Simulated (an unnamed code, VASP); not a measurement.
Two plane-wave programs on Ge2Se3

```
Ge Se
1.0
     1.88141    1.08623    9.79031
    -1.88141    1.08623    9.79031
     0.00000   -2.17246    9.79031
Ge Se
2 3
Direct
  0.39270 0.39270 0.39270
  0.60730 0.60730 0.60730
  0.00000 0.00000 0.00000
  0.22550 0.22550 0.22550
  0.77450 0.77450 0.77450
```

Alike in both runs: functional PBE; k mesh 12 × 12 × 12; occupations gaussian, width 0.1 eV; no spin polarisation.

The unnamed code relaxed the structure, and its values are those at the end. VASP's run is a single point on that final structure, the one shown.

|  | VASP | unnamed code |
| --- | --- | --- |
| version | VASP 6.6.1 | unnamed code |
| potentials or method | VASP PAW PBE potentials, release 64 (Ge_d, Se) | scalar-relativistic, plane waves, PAW |
| plane-wave cutoff (eV) | 520 | 420 |
| valence electrons in the cell | 46 | 76 |

|  | VASP | unnamed code | unnamed code less VASP |
| --- | --- | --- | --- |
| gap on the k mesh at the Fermi level (eV) | none | none | - |
| pressure (GPa) | 0.1 | 0.0 | -0.07 |
| rms of the force components (eV/Å) | 0.007 | 0.001 | -0.0065 |

A gap of «none» marks a metal or a gap that the smearing closes. VASP's potentials hold 46 valence electrons a cell and the unnamed code's 76, so a difference there can come from the potentials and not from the codes.

Cost of the runs:

- unnamed code: 5.4 min of wall time on 1 thread of an Intel Xeon Platinum 8488C (Sapphire Rapids), started by `dft run input.yaml --threads 1 --pin off --max-ram 2560MiB --backend cpu --events-out ev --progress --plain --runs-dir out`.

Each time is that of a single run on a shared host, so it is rough. The unnamed code's time covers its whole relaxation, of 7 steps. The unnamed code was a development build. These times show the scale of the cost.
